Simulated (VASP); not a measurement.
# Ba (Im-3m) in VASP: further runs, part 2 of 2

VASP 6.6.1.

## 4. Single point, BLYP (63.78 Å³/atom)

This run uses another cell than the first one, of 63.78 Å³/atom.

INCAR

```
PREC = Accurate
ENCUT = 520
EDIFF = 1E-7
ISMEAR = -1
SIGMA = 0.1
LREAL = F
LASPH = T
NELM = 60
ALGO = Normal
ISIF = 2
LWAVE = F
LCHARG = T
GGA = B5
ALDAX = 1.0
AGGAX = 1.0
AGGAC = 1.0
ALDAC = 0.0
LELF = T
LVHAR = T
NBANDS = 11
```

KPOINTS

```
Automatic mesh
0
Gamma
  14 14 14
```

POSCAR

```
Ba
1.0
   -2.5169543009      2.5169543009      2.5169543009
    2.5169543009     -2.5169543009      2.5169543009
    2.5169543009      2.5169543009     -2.5169543009
Ba
1
Direct
    0.0000000000      0.0000000000      0.0000000000
```

Potentials or basis: VASP PAW PBE potentials, release 64 (Ba_sv).

Run with:

```console
$ cat potpaw_PBE.64/Ba_sv/POTCAR > POTCAR
$ mpirun -np 1 vasp_std > vasp.out
```

OUTCAR:

```text
PREC = Accurate
   ENCUT = 520
   EDIFF = 1E-7
   ISMEAR = -1
   LREAL = F
   LASPH = T
   NELM = 60
   ISIF = 2
   GGA = B5

 ion  position               nearest neighbor table
   1  0.000  0.000  0.000-

  LATTYP: Found a body centered cubic cell.
 ALAT       =     5.0339086018

  Lattice vectors:

 A1 = (  -2.5169543009,   2.5169543009,   2.5169543009)
 A2 = (   2.5169543009,  -2.5169543009,   2.5169543009)
 A3 = (   2.5169543009,   2.5169543009,  -2.5169543009)

[... 512 lines left out ...]
     11       8.1370      0.00000

 [... further k-points ...]

------------------------ aborting loop because EDIFF is reached ----------------------------------------

  FORCE on cell =-STRESS in cart. coord.  units (eV):
  Direction    XX          YY          ZZ          XY          YZ          ZX
  --------------------------------------------------------------------------------------
  -------------------------------------------------------------------------------------
  Total        0.1725939      0.1725939      0.1725939      0.0000000     -0.0000000      0.0000000
  in kB        4.3356074      4.3356074      4.3356074      0.0000000     -0.0000000      0.0000000
  external PRESSURE =       4.3356074 kB  Pullay stress =       0.0000000 kB

 VOLUME and BASIS-vectors are now :
 -----------------------------------------------------------------------------
  energy-cutoff  :      520.00
  volume of cell :       63.78
      direct lattice vectors                 reciprocal lattice vectors
    -2.516954301  2.516954301  2.516954301     0.000000000  0.198652792  0.198652792
     2.516954301 -2.516954301  2.516954301     0.198652792  0.000000000  0.198652792
     2.516954301  2.516954301 -2.516954301     0.198652792  0.198652792  0.000000000

 POSITION                                       TOTAL-FORCE (eV/Angst)
 -----------------------------------------------------------------------------------
      0.00000      0.00000      0.00000         0.000000      0.000000      0.000000
 -----------------------------------------------------------------------------------
    total drift:                                0.000000      0.000000     -0.000000

  FREE ENERGIE OF THE ION-ELECTRON SYSTEM (eV)
  ---------------------------------------------------
  free  energy   TOTEN  =        -1.2615738443 eV

  energy  without entropy=       -1.2160796859  energy(sigma->0) =       -1.23882677
```

OSZICAR:

```text
N       E                     dE             d eps       ncg     rms          rms(c)
DAV:   1     0.558399463809E+02    0.55840E+02   -0.42871E+03  2288   0.750E+02
DAV:   2     0.156688187863E+01   -0.54273E+02   -0.52790E+02  2736   0.137E+02
DAV:   3    -0.116573967716E+01   -0.27326E+01   -0.27111E+01  2922   0.318E+01
DAV:   4    -0.125345769160E+01   -0.87718E-01   -0.87509E-01  3005   0.514E+00
DAV:   5    -0.125542078095E+01   -0.19631E-02   -0.19629E-02  3022   0.630E-01    0.182E+00
DAV:   6    -0.125641922747E+01   -0.99845E-03   -0.57494E-03  2738   0.756E-01    0.110E+00
DAV:   7    -0.126068141014E+01   -0.42622E-02   -0.17183E-02  2567   0.131E+00    0.748E-02
DAV:   8    -0.126156196934E+01   -0.88056E-03   -0.21044E-03  2851   0.339E-01    0.352E-02
DAV:   9    -0.126156274772E+01   -0.77838E-06   -0.48240E-05  3460   0.433E-02    0.113E-02
DAV:  10    -0.126157320158E+01   -0.10454E-04   -0.10732E-05  2798   0.282E-02    0.280E-03
DAV:  11    -0.126157377252E+01   -0.57095E-06   -0.16329E-06  3026   0.785E-03    0.111E-03
DAV:  12    -0.126157384429E+01   -0.71771E-07   -0.19091E-07  2723   0.287E-03
   1 F= -.12615738E+01 E0= -.12388268E+01  d E =-.454942E-01
```

Run time: 64 s. Hardware: 1 thread of Oxide Virtual Turin-like, shared host; peak memory 0.18 GiB.

Results:

```yaml
Free_energy: -1.2616 eV
Pressure: 0.4 GPa
Band_gap_on_the_k_mesh: zero (bands 5 and 6 overlap by 0.99 eV)
```

Caveat: the PAW data sets were made with another functional, which shifts forces and pressure a little; spin-orbit coupling is left out, which moves the levels of the heavy elements.

## 5. Single point, BLYP

This run uses another cell than the first one, of 66.44 Å³/atom.

INCAR

```
PREC     = Accurate       # precision mode
ENCUT    = 520            # plane-wave cutoff, eV
EDIFF    = 1E-6           # SCF threshold, eV
ISMEAR   = -1             # smearing method
SIGMA    = 0.1            # smearing width, eV
LREAL    = F              # projectors in reciprocal space
LASPH    = T              # aspherical terms in the spheres
NELM     = 60             # most SCF steps
ALGO     = Normal         # electronic algorithm
ISIF     = 2              # what is computed and relaxed
LWAVE    = F              # write WAVECAR
LCHARG   = F              # write CHGCAR
GGA      = B5             # functional
ALDAX    = 1.0          
AGGAX    = 1.0          
AGGAC    = 1.0          
ALDAC    = 0.0          
NBANDS   = 11             # bands
```

KPOINTS

```
regular mesh
0
Gamma
  14 14 14
```

POSCAR

```
Ba
1.0
   -2.5514374119      2.5514374119      2.5514374119
    2.5514374119     -2.5514374119      2.5514374119
    2.5514374119      2.5514374119     -2.5514374119
Ba
1
Direct
    0.0000000000      0.0000000000      0.0000000000
```

Potentials or basis: VASP PAW PBE potentials, release 64 (Ba_sv).

Run with:

```console
$ cat potpaw_PBE.64/Ba_sv/POTCAR > POTCAR
$ mpirun -np 1 vasp_std > vasp.out
```

OUTCAR:

```text
PREC = Accurate
   ENCUT = 520
   EDIFF = 1E-6
   ISMEAR = -1
   LREAL = F
   LASPH = T
   NELM = 60
   ISIF = 2
   GGA = B5

 ion  position               nearest neighbor table
   1  0.000  0.000  0.000-

  LATTYP: Found a body centered cubic cell.
 ALAT       =     5.1028748238

  Lattice vectors:

 A1 = (  -2.5514374119,   2.5514374119,   2.5514374119)
 A2 = (   2.5514374119,  -2.5514374119,   2.5514374119)
 A3 = (   2.5514374119,   2.5514374119,  -2.5514374119)

Analysis of symmetry for initial positions (statically):
=====================================================================
 Subroutine PRICEL returns:
 Original cell was already a primitive cell.

 Routine SETGRP: Setting up the symmetry group for a
 body centered cubic supercell.

 Subroutine GETGRP returns: Found 48 space group operations
 (whereof 48 operations were pure point group operations)
 out of a pool of 48 trial point group operations.

The static configuration has the point symmetry O_h .

Analysis of symmetry for dynamics (positions and initial velocities):
[... 169 lines left out ...]
      2     -12.1188      2.00000
      3     -12.1188      2.00000
      4     -12.1188      2.00000
      5      -0.7004      2.00000
      6       3.5990      0.00000
      7       3.5990      0.00000
      8       3.5990      0.00000
      9       4.8804      0.00000
     10       4.8804      0.00000
     11       8.8546      0.00000
[... 309 lines left out ...]
 k-point    24 :       0.3571    0.2857    0.0000
  band No.  band energies     occupation
      1     -27.0457      2.00000
      2     -12.4132      2.00000
      3     -12.3543      2.00000
      4     -12.1669      2.00000
      5       1.9464      1.09045
      6       2.4445      0.01634
      7       2.5551      0.00543
      8       4.9975      0.00000
      9       5.2599      0.00000
     10       6.3599      0.00000
     11       7.7429      0.00000

 [... further k-points ...]

------------------------ aborting loop because EDIFF is reached ----------------------------------------

  FORCE on cell =-STRESS in cart. coord.  units (eV):
  Direction    XX          YY          ZZ          XY          YZ          ZX
  --------------------------------------------------------------------------------------
  -------------------------------------------------------------------------------------
  Total        0.0254299      0.0254299      0.0254299     -0.0000000      0.0000000     -0.0000000
  in kB        0.6132553      0.6132553      0.6132553     -0.0000000      0.0000000     -0.0000000
  external PRESSURE =       0.6132553 kB  Pullay stress =       0.0000000 kB

 VOLUME and BASIS-vectors are now :
 -----------------------------------------------------------------------------
  energy-cutoff  :      520.00
  volume of cell :       66.44
      direct lattice vectors                 reciprocal lattice vectors
    -2.551437412  2.551437412  2.551437412     0.000000000  0.195967966  0.195967966
     2.551437412 -2.551437412  2.551437412     0.195967966  0.000000000  0.195967966
     2.551437412  2.551437412 -2.551437412     0.195967966  0.195967966  0.000000000

 POSITION                                       TOTAL-FORCE (eV/Angst)
 -----------------------------------------------------------------------------------
      0.00000      0.00000      0.00000        -0.000000      0.000000     -0.000000
 -----------------------------------------------------------------------------------
    total drift:                                0.000000      0.000000      0.000000

  FREE ENERGIE OF THE ION-ELECTRON SYSTEM (eV)
  ---------------------------------------------------
  free  energy   TOTEN  =        -1.2656775158 eV

  energy  without entropy=       -1.2191185791  energy(sigma->0) =       -1.24239805
```

Wall time 80 s (1 thread of Oxide Virtual Turin-like, shared host); peak memory 0.21 GiB.

What came out:

```
Free energy            : -1.2657 eV
Pressure               : 0.1 GPa
Band gap on the k mesh : zero (bands 5 and 6 overlap by 0.90 eV)
```

Caveat: the PAW data sets were made with another functional, which shifts forces and pressure a little; spin-orbit coupling is left out, which moves the levels of the heavy elements.

## 6. Overview

| task | cell | k mesh | cutoff (eV) | gap on the mesh (eV) | pressure (GPa) |
| --- | --- | --- | --- | --- | --- |
| single point | a = 4.298 Å, angles 109.5°, 1 atom | 14 × 14 × 14 | 520 | none | 0.9 |
| relaxation of cell and atoms | relaxed from a = 4.330 Å, angles 109.5°, 1 atom | 9 × 9 × 9 | 600 | none | 0.0 |
| single point | a = 4.359 Å, angles 109.5°, 1 atom | 14 × 14 × 14 | 520 | none | 0.4 |
| single point | a = 4.419 Å, angles 109.5°, 1 atom | 14 × 14 × 14 | 520 | none | 0.1 |

Alike in all rows: level BLYP; potentials or basis VASP PAW PBE potentials, release 64 (Ba_sv); no spin polarisation; smearing fermi-dirac 0.1 eV.

Caveats: the PAW data sets were made with another functional, which shifts forces and pressure a little; spin-orbit coupling is left out, which moves the levels of the heavy elements.

Absolute energies hang on the potentials; compare differences alone.
